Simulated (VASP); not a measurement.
# MgS (Fm-3m) in VASP: single point with PBE

Aim: the single point of MgS with PBE.

Everything below comes from runs of VASP 6.6.1. Logs are shortened: lines on timing, memory, paths and dates and some standing lists are left out, and cuts for length are marked.

## (1) The cell of the first run

The structure is cubic, space group Fm-3m (No. 225). Conventional cell: a = 5.230 Å, b = 5.230 Å, c = 5.230 Å, α = 90.00°, β = 90.00°, γ = 90.00°. Mg (site symmetry m-3m) has 6 S at 2.61 Å within 3.4 Å. Within 3.4 Å of S (site symmetry m-3m) lie 6 Mg at 2.61 Å.

## (2) Single point, PBE

INCAR reads:

```
SYSTEM = MgS
ALGO = Normal
EDIFF = 1E-6
ENCUT = 600
GGA = PE
GGA_COMPAT = .False.
ISIF = 2
ISMEAR = 0
LASPH = .True.
LCHARG = .True.
LELF = .True.
LREAL = .False.
LVHAR = .True.
LWAVE = .False.
NBANDS = 11
NELM = 120
PREC = Accurate
SIGMA = 0.01
```

KPOINTS reads:

```
k-points
0
Gamma
  8 8 8
  0 0 0
```

POSCAR reads:

```
MgS
1.0
    0.0000000000      2.6148774633      2.6148774633
    2.6148774633      0.0000000000      2.6148774633
    2.6148774633      2.6148774633      0.0000000000
Mg S
1 1
Direct
    0.0000000000      0.0000000000      0.0000000000
    0.5000000000      0.5000000000      0.5000000000
```

Potentials or basis: VASP PAW PBE potentials, release 64 (Mg, S).

Command:

```bash
> cat potpaw_PBE.64/Mg/POTCAR potpaw_PBE.64/S/POTCAR > POTCAR
> mpirun -np 1 vasp_std > vasp.out
```

OUTCAR:

```text
SYSTEM = MgS
   EDIFF = 1E-6
   ENCUT = 600
   GGA = PE
   ISIF = 2
   ISMEAR = 0
   LASPH = .True.
   LREAL = .False.
   NELM = 120
   PREC = Accurate

 ion  position               nearest neighbor table
   1  0.000  0.000  0.000-   2 2.61   2 2.61   2 2.61   2 2.61   2 2.61   2 2.61
   2  0.500  0.500  0.500-   1 2.61   1 2.61   1 2.61   1 2.61   1 2.61   1 2.61

  LATTYP: Found a face centered cubic cell.
 ALAT       =     5.2297549266

  Lattice vectors:

 A1 = (   0.0000000000,   2.6148774633,   2.6148774633)
 A2 = (   2.6148774633,   0.0000000000,   2.6148774633)
 A3 = (   2.6148774633,   2.6148774633,   0.0000000000)

Analysis of symmetry for initial positions (statically):
=====================================================================
 Subroutine PRICEL returns:
 Original cell was already a primitive cell.

 Routine SETGRP: Setting up the symmetry group for a
 face centered cubic supercell.

 Subroutine GETGRP returns: Found 48 space group operations
 (whereof 48 operations were pure point group operations)
 out of a pool of 48 trial point group operations.

The static configuration has the point symmetry O_h .

Analysis of symmetry for dynamics (positions and initial velocities):
=====================================================================
 Subroutine PRICEL returns:
 Original cell was already a primitive cell.

 Routine SETGRP: Setting up the symmetry group for a
 face centered cubic supercell.

 Subroutine GETGRP returns: Found 48 space group operations
 (whereof 48 operations were pure point group operations)
 out of a pool of 48 trial point group operations.

The dynamic configuration has the point symmetry O_h .

 Subroutine INISYM returns: Found 48 space group operations
 (whereof 48 operations are pure point group operations),
 and found     1 'primitive' translations

----------------------------------------------------------------------------------------

                                     Primitive cell

  volume of cell :      35.7589

  direct lattice vectors                    reciprocal lattice vectors
     0.000000000  2.614877463  2.614877463    -0.191213549  0.191213549  0.191213549
     2.614877463  0.000000000  2.614877463     0.191213549 -0.191213549  0.191213549
     2.614877463  2.614877463  0.000000000     0.191213549  0.191213549 -0.191213549

  length of vectors
     3.697995173  3.697995173  3.697995173     0.331191582  0.331191582  0.331191582

  position of ions in fractional coordinates (direct lattice)
     0.000000000  0.000000000  0.000000000
     0.500000000  0.500000000  0.500000000

  ion indices of the primitive-cell ions
   primitive index   ion index
                 1           1
                 2           2

----------------------------------------------------------------------------------------

 KPOINTS: k-points

Automatic generation of k-mesh.
 Grid dimensions read from file:
 generate k-points for:    8    8    8

 Generating k-lattice:

  Cartesian coordinates                     Fractional coordinates (reciprocal lattice)
    -0.023901694  0.023901694  0.023901694     0.125000000  0.000000000  0.000000000
     0.023901694 -0.023901694  0.023901694     0.000000000  0.125000000  0.000000000
     0.023901694  0.023901694 -0.023901694     0.000000000  0.000000000  0.125000000

  Length of vectors
     0.041398948  0.041398948  0.041398948

  Shift w.r.t. Gamma in fractional coordinates (k-lattice)
     0.000000000  0.000000000  0.000000000

 Subroutine IBZKPT returns following result:
 ===========================================

 Found     29 irreducible k-points:

 Following reciprocal coordinates:
            Coordinates               Weight
  0.000000  0.000000  0.000000      1.000000
  0.125000  0.000000  0.000000      8.000000
  0.250000  0.000000  0.000000      8.000000
  0.375000  0.000000  0.000000      8.000000
  0.500000  0.000000  0.000000      4.000000
  0.125000  0.125000  0.000000      6.000000
[... 16 lines left out ...]
  0.500000  0.250000  0.125000     48.000000
 -0.375000  0.250000  0.125000     24.000000
 [... further k-points ...]
   k-points           NKPTS =     29   k-points in BZ     NKDIM =     29   number of bands    NBANDS=     11
   number of dos      NEDOS =    301   number of ions     NIONS =      2
   total plane-waves  NPLWV =  27000
   dimension x,y,z NGX =    30 NGY =   30 NGZ =   30
   dimension x,y,z NGXF=    60 NGYF=   60 NGZF=   60
   ions per type =               1   1
   NGX,Y,Z   is equivalent  to a cutoff of  13.49, 13.49, 13.49 a.u.
   NGXF,Y,Z  is equivalent  to a cutoff of  26.97, 26.97, 26.97 a.u.
 SYSTEM =  MgS
   PREC   = accura    normal or accurate (medium, high low for compatibility)
   ISTART =      0    job   : 0-new  1-cont  2-samecut
   ICHARG =      2    charge: 1-file 2-atom 10-const
   ISPIN  =      1    spin polarized calculation?
   LNONCOLLINEAR =      F non collinear calculations
   LSORBIT =      F    spin-orbit coupling
   LASPH  =      T    aspherical Exc in radial PAW
   ENCUT  =  600.0 eV  44.10 Ry    6.64 a.u.   7.39  7.39  7.39*2*pi/ulx,y,z
   NELM   =    120;   NELMIN=  2; NELMDL= -5     # of ELM steps
   EDIFF  = 0.1E-05   stopping-criterion for ELM
   LREAL  =      F    real-space projection
   EDIFFG = 0.1E-04   stopping-criterion for IOM
   NSW    =      0    number of steps for IOM
   IBRION =     -1    ionic relax: 0-MD 1-quasi-New 2-CG
   NFREE  =      0    steps in history (QN), initial steepest desc. (CG)
   ISIF   =      2    stress and relaxation
   ISYM   =      2    0-nonsym 1-usesym 2-fastsym
   POTIM  = 0.5000    time-step for ionic-motion
   TEBEG  =    0.0;   TEEND  =   0.0 temperature during run
   PSTRESS=    0.0 pullay stress
   NELECT =       8.0000    total number of electrons
   NUPDOWN=      -1.0000    fix difference up-down
   EMIN   =  10.00;   EMAX   =-10.00  energy-range for DOS
   EFERMI =   0.00;   METHOD = LEGACY
   ISMEAR =     0;   SIGMA  =   0.01  broadening in eV -4-tet -1-fermi 0-gaus
   EFERMI_NEDOS =   21; number of points for ismear=-14 and -15
   IALGO  =     38    algorithm
   IMIX   =      4    mixing-type and parameters
     AMIX     =   0.40;   BMIX     =  1.00
     AMIX_MAG =   1.60;   BMIX_MAG =  1.00
  volume/ion in A,a.u.               =      17.88       120.66
  Fermi-wavevector in a.u.,A,eV,Ry     =   0.993826  1.878058 13.438327  0.987689
  Thomas-Fermi vector in A             =   2.125734
   LORBIT       =      0    0 simple, 1 ext, 2 COOP (PROOUT), +10 PAW based schemes
   GGA     = PE    functional components
   LHFCALC =     F    Hartree Fock is set to
   AEXX    =    0.0000 exact exchange contribution
   IVDW    =     0    specifies the selected vdW correction
   LEPSILON=     F    determine dielectric tensor
   LRPA    =     F    only Hartree local field effects (RPA)
 non-spin polarized calculation
 Gauss-broadening in eV      SIGMA  =   0.01
  energy-cutoff  :      600.00
  volume of cell :       35.76
 maximum number of plane-waves:      1243
 NGX is ok and might be reduce to    30

 number of electron       7.9999999 magnetization

 Free energy of the ion-electron system (eV)
  ---------------------------------------------------
  ext. energy  EPLUGINS =         0.00000000
  ---------------------------------------------------
  free energy    TOTEN  =        -8.50327350 eV

  energy without entropy =       -8.50327350  energy(sigma->0) =       -8.50327350

 E-fermi :   3.6653     XC(G=0):  -9.6257

 val. band max:        3.5904604105   @ k =   0.0000   0.0000   0.0000
 cond. band min:       6.3326786830   @ k =   0.5000   0.5000   0.0000
 fundamental gap:      2.7422182725
 Fermi energy:         3.6653136676

 k-point     1 :       0.0000    0.0000    0.0000
  band No.  band energies     occupation
      1      -8.9905      2.00000
      2       3.5905      2.00000
      3       3.5905      2.00000
      4       3.5905      2.00000
      5       7.1818      0.00000
      6      11.5539      0.00000
      7      11.5539      0.00000
      8      11.5539      0.00000
      9      13.9224      0.00000
     10      13.9224      0.00000
     11      16.0927      0.00000

 k-point     2 :       0.1250    0.0000    0.0000
  band No.  band energies     occupation
      1      -8.8432      2.00000
      2       2.5527      2.00000
      3       3.4927      2.00000
      4       3.4927      2.00000
      5       7.9899      0.00000
      6      11.2239      0.00000
      7      11.7938      0.00000
      8      11.7938      0.00000
      9      13.2767      0.00000
     10      13.2767      0.00000
     11      16.1732      0.00000

 k-point     3 :       0.2500    0.0000    0.0000
  band No.  band energies     occupation
      1      -8.4455      2.00000
      2       0.8216      2.00000
      3       3.2791      2.00000
      4       3.2791      2.00000
      5       8.4922      0.00000
      6      11.3931      0.00000
      7      11.3931      0.00000
      8      11.8092      0.00000
      9      13.8541      0.00000
     10      13.8541      0.00000
     11      15.3777      0.00000

 k-point     4 :       0.3750    0.0000    0.0000
  band No.  band energies     occupation
      1      -7.9623      2.00000
      2      -0.5932      2.00000
      3       3.0906      2.00000
      4       3.0906      2.00000
      5       8.2499      0.00000
      6      10.7255      0.00000
      7      10.7255      0.00000
      8      13.1946      0.00000
      9      15.1069      0.00000
     10      15.7941      0.00000
     11      15.7941      0.00000

 k-point     5 :       0.5000    0.0000    0.0000
  band No.  band energies     occupation
      1      -7.7237      2.00000
      2      -1.1582      2.00000
      3       3.0185      2.00000
      4       3.0185      2.00000
      5       8.1167      0.00000
      6      10.4794      0.00000
      7      10.4794      0.00000
      8      13.5372      0.00000
      9      15.6610      0.00000
     10      17.9178      0.00000
     11      17.9178      0.00000
[... 211 lines left out ...]
 k-point    21 :       0.5000    0.5000    0.0000
  band No.  band energies     occupation
      1      -7.3644      2.00000
      2      -0.5230      2.00000
      3       1.9422      2.00000
      4       1.9422      2.00000
      5       6.3327      0.00000
      6       8.0315      0.00000
      7      15.4450      0.00000
      8      16.3656      0.00000
      9      16.8058      0.00000
     10      16.8058      0.00000
     11      19.3626      0.00000

 k-point    22 :       0.3750    0.2500    0.1250
  band No.  band energies     occupation
      1      -8.1349      2.00000
      2       0.5621      2.00000
      3       2.1707      2.00000
      4       2.9339      2.00000
      5       9.3138      0.00000
      6      10.0954      0.00000
      7      10.6298      0.00000
      8      12.7191      0.00000
      9      13.6849      0.00000
     10      16.4927      0.00000
     11      18.3498      0.00000

 k-point    23 :       0.5000    0.2500    0.1250
  band No.  band energies     occupation
      1      -7.7278      2.00000
      2      -0.2571      2.00000
      3       1.6427      2.00000
      4       2.6276      2.00000
      5       9.1663      0.00000
      6       9.9506      0.00000
      7      11.3683      0.00000
      8      12.5149      0.00000
      9      15.1759      0.00000
     10      17.7604      0.00000
     11      18.3769      0.00000

 k-point    24 :      -0.3750    0.2500    0.1250
  band No.  band energies     occupation
      1      -7.5341      2.00000
      2      -0.6380      2.00000
      3       1.5012      2.00000
      4       2.4692      2.00000
      5       9.1230      0.00000
      6       9.6679      0.00000
      7      11.9592      0.00000
      8      12.9357      0.00000
      9      15.7894      0.00000
     10      16.7591      0.00000
     11      19.0601      0.00000

 [... further k-points ...]
[... 5 lines left out ...]
  --------------------------------------------------------------------------------------
  -------------------------------------------------------------------------------------
  Total       -0.0603064     -0.0603064     -0.0603064      0.0000000      0.0000000     -0.0000000
  in kB       -2.7020276     -2.7020276     -2.7020276      0.0000000      0.0000000     -0.0000000
  external PRESSURE =      -2.7020276 kB  Pullay stress =       0.0000000 kB

 VOLUME and BASIS-vectors are now :
 -----------------------------------------------------------------------------
  energy-cutoff  :      600.00
  volume of cell :       35.76
      direct lattice vectors                 reciprocal lattice vectors
     0.000000000  2.614877463  2.614877463    -0.191213549  0.191213549  0.191213549
     2.614877463  0.000000000  2.614877463     0.191213549 -0.191213549  0.191213549
     2.614877463  2.614877463  0.000000000     0.191213549  0.191213549 -0.191213549

 POSITION                                       TOTAL-FORCE (eV/Angst)
 -----------------------------------------------------------------------------------
      0.00000      0.00000      0.00000         0.000000      0.000000     -0.000000
      2.61488      2.61488      2.61488        -0.000000     -0.000000      0.000000
 -----------------------------------------------------------------------------------
    total drift:                               -0.000000     -0.000000      0.000000

  FREE ENERGIE OF THE ION-ELECTRON SYSTEM (eV)
  ---------------------------------------------------
  free  energy   TOTEN  =        -8.5032735036 eV

  energy  without entropy=       -8.5032735036  energy(sigma->0) =       -8.50327350
```

It took 28 s on 1 thread of Intel Xeon 8481C, shared host; peak memory 0.17 GiB.

What came out:

* Free energy: -8.5033 eV
* Pressure: -0.3 GPa
* Band gap on the k mesh: 2.74 eV (least direct gap 3.59 eV)

A k mesh can miss the band edges.
